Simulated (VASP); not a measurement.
# WSe2 (P6_3/mmc) in VASP: relaxation of shape and atoms at fixed volume with PBE

Aim: the relaxation of shape and atoms at fixed volume of WSe2 with PBE.

Everything below comes from runs of VASP 6.6.1. Logs are shortened: lines on timing, memory, paths and dates and some standing lists are left out, and cuts for length are marked.

### Step 1. The cell of the first run

It takes space group P6_3/mmc (No. 194, hexagonal). Conventional cell: a = 3.301 Å, b = 3.301 Å, c = 14.604 Å, α = 90.00°, β = 90.00°, γ = 120.00°. W (site symmetry -6m2) has 6 Se at 2.53 Å and 6 W at 3.30 Å within 3.4 Å. Within 3.4 Å of Se (site symmetry 3m) lie 3 W at 2.53 Å and 7 Se at 3.30 to 3.34 Å.

### Step 2. Relaxation of shape and atoms at fixed volume, PBE, collinear spin (22.97 Å³/atom)

INCAR

```
ALGO = Normal
EDIFF = 1E-7
EDIFFG = -0.01
ENCUT = 600
GGA = PE
IBRION = 2
ISIF = 4
ISMEAR = 0
ISPIN = 2
KPAR = 4
LASPH = T
LCHARG = F
LMAXMIX = 4
LORBIT = 11
LREAL = F
LWAVE = F
MAGMOM = 0.05 0.05 0 0 0 0
NELM = 150
NSW = 60
PREC = Accurate
SIGMA = 0.05
```

KPOINTS

```
k-points
0
Gamma
  10 10 2
```

POSCAR

```
WSe2
1.0
    3.3007829986      0.0000000000      0.0000000000
   -1.6503914993      2.8585619291      0.0000000000
    0.0000000000      0.0000000000     14.6038518415
W Se
2 4
Direct
    0.3333333333      0.6666666667      0.2500000000
    0.6666666667      0.3333333333      0.7500000000
    0.3333333333      0.6666666667      0.6356493092
    0.6666666667      0.3333333333      0.1356493092
    0.3333333333      0.6666666667      0.8643506908
    0.6666666667      0.3333333333      0.3643506908
```

Potentials or basis: VASP PAW PBE potentials, release 64 (W_sv, Se).

Command:

```bash
$ cat potpaw_PBE.64/W_sv/POTCAR potpaw_PBE.64/Se/POTCAR > POTCAR
$ mpirun -np 4 vasp_std > vasp.out
```

OUTCAR:

```text
EDIFF = 1E-7
   EDIFFG = -0.01
   ENCUT = 600
   GGA = PE
   IBRION = 2
   ISIF = 4
   ISMEAR = 0
   ISPIN = 2
   LASPH = T
   LORBIT = 11
   LREAL = F
   NELM = 150
   NSW = 60
   PREC = Accurate

 ion  position               nearest neighbor table
   1  0.333  0.667  0.250-   4 2.53   6 2.53   4 2.53   6 2.53   4 2.53   6 2.53
   2  0.667  0.333  0.750-   3 2.53   5 2.53   3 2.53   5 2.53   3 2.53   5 2.53
   3  0.333  0.667  0.636-   2 2.53   2 2.53   2 2.53
   4  0.667  0.333  0.136-   1 2.53   1 2.53   1 2.53
   5  0.333  0.667  0.864-   2 2.53   2 2.53   2 2.53
   6  0.667  0.333  0.364-   1 2.53   1 2.53   1 2.53

  LATTYP: Found a hexagonal cell.
 ALAT       =     3.3007829986
 C/A-ratio  =     4.4243598709

  Lattice vectors:

 A1 = (   3.3007829986,   0.0000000000,   0.0000000000)
 A2 = (  -1.6503914993,   2.8585619291,   0.0000000000)
 A3 = (   0.0000000000,   0.0000000000,  14.6038518415)

Analysis of symmetry for initial positions (statically):
=====================================================================
 Subroutine PRICEL returns:
 Original cell was already a primitive cell.

 Routine SETGRP: Setting up the symmetry group for a
 hexagonal supercell.

 Subroutine GETGRP returns: Found 24 space group operations
 (whereof 12 operations were pure point group operations)
 out of a pool of 24 trial point group operations.

The static configuration has the point symmetry D_3d.
 The point group associated with its full space group is D_6h.

Analysis of symmetry for dynamics (positions and initial velocities):
=====================================================================
 Subroutine PRICEL returns:
 Original cell was already a primitive cell.

 Routine SETGRP: Setting up the symmetry group for a
 hexagonal supercell.

 Subroutine GETGRP returns: Found 24 space group operations
 (whereof 12 operations were pure point group operations)
 out of a pool of 24 trial point group operations.

The dynamic configuration has the point symmetry D_3d.
 The point group associated with its full space group is D_6h.

Analysis of structural, dynamic, and magnetic symmetry:
=====================================================================
 Subroutine PRICEL returns:
 Original cell was already a primitive cell.

 Routine SETGRP: Setting up the symmetry group for a
 hexagonal supercell.

 Subroutine GETGRP returns: Found 24 space group operations
 (whereof 12 operations were pure point group operations)
 out of a pool of 24 trial point group operations.

The overall configuration has the point symmetry D_3d.
 The point group associated with its full space group is D_6h.

 Subroutine INISYM returns: Found 24 space group operations
 (whereof 12 operations are pure point group operations),
 and found     1 'primitive' translations

----------------------------------------------------------------------------------------

                                     Primitive cell

  volume of cell :     137.7945

  direct lattice vectors                    reciprocal lattice vectors
     3.300782999  0.000000000  0.000000000     0.302958419  0.174913125  0.000000000
    -1.650391499  2.858561929  0.000000000     0.000000000  0.349826250  0.000000000
     0.000000000  0.000000000 14.603851841     0.000000000  0.000000000  0.068475085

  length of vectors
     3.300782999  3.300782999 14.603851841     0.349826250  0.349826250  0.068475085

  position of ions in fractional coordinates (direct lattice)
     0.333333333  0.666666667  0.250000000
     0.666666667  0.333333333  0.750000000
     0.333333333  0.666666667  0.635649309
     0.666666667  0.333333333  0.135649309
     0.333333333  0.666666667  0.864350691
     0.666666667  0.333333333  0.364350691

  ion indices of the primitive-cell ions
   primitive index   ion index
                 1           1
                 2           2
                 3           3
                 4           4
                 5           5
                 6           6

----------------------------------------------------------------------------------------

 KPOINTS: k-points

Automatic generation of k-mesh.
 Grid dimensions read from file:
 generate k-points for:   10   10    2

 Generating k-lattice:

  Cartesian coordinates                     Fractional coordinates (reciprocal lattice)
     0.030295842  0.017491312  0.000000000     0.100000000  0.000000000  0.000000000
     0.000000000  0.034982625  0.000000000     0.000000000  0.100000000  0.000000000
     0.000000000  0.000000000  0.034237543     0.000000000  0.000000000  0.500000000

  Length of vectors
     0.034982625  0.034982625  0.034237543

  Shift w.r.t. Gamma in fractional coordinates (k-lattice)
     0.000000000  0.000000000  0.000000000

 Subroutine IBZKPT returns following result:
 ===========================================

 Found     28 irreducible k-points:

 Following reciprocal coordinates:
            Coordinates               Weight
  0.000000  0.000000  0.000000      1.000000
  0.100000  0.000000  0.000000      6.000000
  0.200000  0.000000  0.000000      6.000000
  0.300000  0.000000  0.000000      6.000000
  0.400000  0.000000  0.000000      6.000000
  0.500000  0.000000  0.000000      3.000000
[... 16 lines left out ...]
  0.300000  0.100000  0.500000     12.000000
  0.400000  0.100000  0.500000     12.000000
 [... further k-points ...]
   k-points           NKPTS =     28   k-points in BZ     NKDIM =     28   number of bands    NBANDS=     31
   number of dos      NEDOS =    301   number of ions     NIONS =      6
   total plane-waves  NPLWV =  94080
   dimension x,y,z NGX =    28 NGY =   28 NGZ =  120
   dimension x,y,z NGXF=    56 NGYF=   56 NGZF=  240
   ions per type =               2   4
   NGX,Y,Z   is equivalent  to a cutoff of  14.10, 14.10, 13.66 a.u.
   NGXF,Y,Z  is equivalent  to a cutoff of  28.20, 28.20, 27.32 a.u.
 SYSTEM =  unknown system
   PREC   = accura    normal or accurate (medium, high low for compatibility)
   ISTART =      0    job   : 0-new  1-cont  2-samecut
   ICHARG =      2    charge: 1-file 2-atom 10-const
   ISPIN  =      2    spin polarized calculation?
   LNONCOLLINEAR =      F non collinear calculations
   LSORBIT =      F    spin-orbit coupling
   LASPH  =      T    aspherical Exc in radial PAW
   ENCUT  =  600.0 eV  44.10 Ry    6.64 a.u.   6.59  6.59 29.17*2*pi/ulx,y,z
   NELM   =    150;   NELMIN=  2; NELMDL= -5     # of ELM steps
   EDIFF  = 0.1E-06   stopping-criterion for ELM
   LREAL  =      F    real-space projection
   EDIFFG = -.1E-01   stopping-criterion for IOM
   NSW    =     60    number of steps for IOM
   IBRION =      2    ionic relax: 0-MD 1-quasi-New 2-CG
   NFREE  =      1    steps in history (QN), initial steepest desc. (CG)
   ISIF   =      4    stress and relaxation
   ISYM   =      2    0-nonsym 1-usesym 2-fastsym
   POTIM  = 0.5000    time-step for ionic-motion
   TEBEG  =    0.0;   TEEND  =   0.0 temperature during run
   PSTRESS=    0.0 pullay stress
   NELECT =      52.0000    total number of electrons
   NUPDOWN=      -1.0000    fix difference up-down
   EMIN   =  10.00;   EMAX   =-10.00  energy-range for DOS
   EFERMI =   0.00;   METHOD = LEGACY
   ISMEAR =     0;   SIGMA  =   0.05  broadening in eV -4-tet -1-fermi 0-gaus
   EFERMI_NEDOS =   21; number of points for ismear=-14 and -15
   IALGO  =     38    algorithm
   IMIX   =      4    mixing-type and parameters
     AMIX     =   0.40;   BMIX     =  1.00
     AMIX_MAG =   1.60;   BMIX_MAG =  1.00
  volume/ion in A,a.u.               =      22.97       154.98
  Fermi-wavevector in a.u.,A,eV,Ry     =   1.183038  2.235617 19.042420  1.399578
  Thomas-Fermi vector in A             =   2.319280
   LORBIT       =     11    0 simple, 1 ext, 2 COOP (PROOUT), +10 PAW based schemes
   GGA     = PE    functional components
   LHFCALC =     F    Hartree Fock is set to
   AEXX    =    0.0000 exact exchange contribution
   IVDW    =     0    specifies the selected vdW correction
   LEPSILON=     F    determine dielectric tensor
   LRPA    =     F    only Hartree local field effects (RPA)
 conjugate gradient relaxation of ions
 spin polarized calculation
 Gauss-broadening in eV      SIGMA  =   0.05
  energy-cutoff  :      600.00
  volume of cell :      137.79
 maximum number of plane-waves:      4660
 NGX is ok and might be reduce to    28

--------------------------------------- Ionic step        1  -------------------------------------------

 number of electron      51.9999998 magnetization       0.0002085

 Free energy of the ion-electron system (eV)
  ---------------------------------------------------
  ext. energy  EPLUGINS =         0.00000000
  ---------------------------------------------------
  free energy    TOTEN  =       -43.23590135 eV

  energy without entropy =      -43.23590135  energy(sigma->0) =      -43.23590135

------------------------ aborting loop because EDIFF is reached ----------------------------------------

  FORCE on cell =-STRESS in cart. coord.  units (eV):
  Direction    XX          YY          ZZ          XY          YZ          ZX
  --------------------------------------------------------------------------------------
  -------------------------------------------------------------------------------------
  Total        1.9524544      1.9524544      2.2139833      0.0000000     -0.0000000      0.0000000
  in kB       22.7017574     22.7017574     25.7426303      0.0000000     -0.0000000      0.0000000
  external PRESSURE =      23.7153817 kB  Pullay stress =       0.0000000 kB
[... 145 lines left out ...]
  energy  without entropy=      -43.2503981411  energy(sigma->0) =      -43.25039814

--------------------------------------- Ionic step        5  -------------------------------------------

 number of electron      51.9999997 magnetization       0.0000000

 Free energy of the ion-electron system (eV)
  ---------------------------------------------------
  ext. energy  EPLUGINS =         0.00000000
  ---------------------------------------------------
  free energy    TOTEN  =       -43.25316961 eV

  energy without entropy =      -43.25316961  energy(sigma->0) =      -43.25316961

 E-fermi :   5.0819     XC(G=0):  -9.9204

 val. band max:        4.6924971971   @ k =   0.0000   0.0000   0.0000
 cond. band min:       6.1349851006   @ k =   0.2000   0.2000   0.0000
 fundamental gap:      1.4424879035
 Fermi energy:         5.0818952258

 spin component 1

 k-point     1 :       0.0000    0.0000    0.0000
  band No.  band energies     occupation
      1     -69.4205      1.00000
      2     -69.4205      1.00000
      3     -33.6382      1.00000
      4     -33.6382      1.00000
      5     -33.5369      1.00000
      6     -33.5369      1.00000
[... 805 lines left out ...]
     30       7.3421      0.00000
     31       8.2828      0.00000

 [... further k-points ...]

 spin component 2

 k-point     1 :       0.0000    0.0000    0.0000
  band No.  band energies     occupation
      1     -69.4205      1.00000
      2     -69.4205      1.00000
      3     -33.6382      1.00000
      4     -33.6382      1.00000
      5     -33.5369      1.00000
      6     -33.5369      1.00000
[... 840 lines left out ...]
  FREE ENERGIE OF THE ION-ELECTRON SYSTEM (eV)
  ---------------------------------------------------
  free  energy   TOTEN  =       -43.2531696072 eV

  energy  without entropy=      -43.2531696072  energy(sigma->0) =      -43.25316961

 reached required accuracy - stopping structural energy minimisation

 total charge

# of ion       s       p       d       tot
------------------------------------------
    1        2.307   6.268   3.350  11.924
    2        2.307   6.268   3.350  11.924
    3        1.474   2.344   0.066   3.885
    4        1.474   2.344   0.066   3.885
    5        1.474   2.344   0.066   3.885
    6        1.474   2.344   0.066   3.885
--------------------------------------------------
tot         10.510  21.914   6.963  39.387

 magnetization (x)

# of ion       s       p       d       tot
------------------------------------------
    1        0.000   0.000  -0.000  -0.000
    2        0.000   0.000  -0.000  -0.000
    3        0.000  -0.000  -0.000  -0.000
    4        0.000  -0.000  -0.000  -0.000
    5        0.000  -0.000  -0.000  -0.000
    6        0.000  -0.000  -0.000  -0.000
--------------------------------------------------
tot          0.000  -0.000  -0.000  -0.000
```

It took 9 min on 4 MPI ranks of Oxide Virtual Turin-like, shared host; peak memory 0.5 GiB.

What came out:

- Free energy: -43.2532 eV
- Energy gained by relaxing: 2.9 meV/atom
- Ionic steps: 5
- Pressure after relaxing: 0.2 GPa
- Largest force after relaxing: 0.005 eV/Å
- Band gap on the k mesh: 1.44 eV (least direct gap 1.79 eV)
- Net moment: 0.00 μB per cell
- Valence electrons inside the program's atomic spheres: W 11.92; Se 3.88

Forces on the atoms (eV/Å):
```
W    0.000  0.000  0.000
W    0.000  0.000  0.000
Se   0.000  0.000 -0.005
Se   0.000  0.000 -0.005
Se   0.000  0.000  0.005
Se   0.000  0.000  0.005
```

Step by step:
```
step  energy change (eV)  largest force (eV/Å)  pressure (GPa)  volume (Å³)
   1              0.0000                0.3140            2.37       137.79
   2             -0.0096                0.0234            1.16       137.79
   3             -0.0096                0.0246            1.16       137.79
   4             -0.0145                0.0171            0.79       137.79
   5             -0.0173                0.0049            0.17       137.79
```

Final structure:
```cif
data_structure
_symmetry_space_group_name_H-M 'P 1'
_symmetry_Int_Tables_number 1
_cell_length_a 3.3216
_cell_length_b 3.3216
_cell_length_c 14.4210
_cell_angle_alpha 90.000
_cell_angle_beta 90.000
_cell_angle_gamma 120.000
_cell_volume 137.79
loop_
_atom_site_label
_atom_site_type_symbol
_atom_site_fract_x
_atom_site_fract_y
_atom_site_fract_z
_atom_site_occupancy
W1 W 0.33333 0.66667 0.25000 1
W2 W 0.66667 0.33333 0.75000 1
Se1 Se 0.33333 0.66667 0.63352 1
Se2 Se 0.66667 0.33333 0.13352 1
Se3 Se 0.33333 0.66667 0.86648 1
Se4 Se 0.66667 0.33333 0.36648 1
```

Caveat: spin-orbit coupling is left out, which moves the levels of the heavy elements; this functional lacks dispersion, which binds layers or chains, so the pressure and a relaxed spacing across them are unreliable.
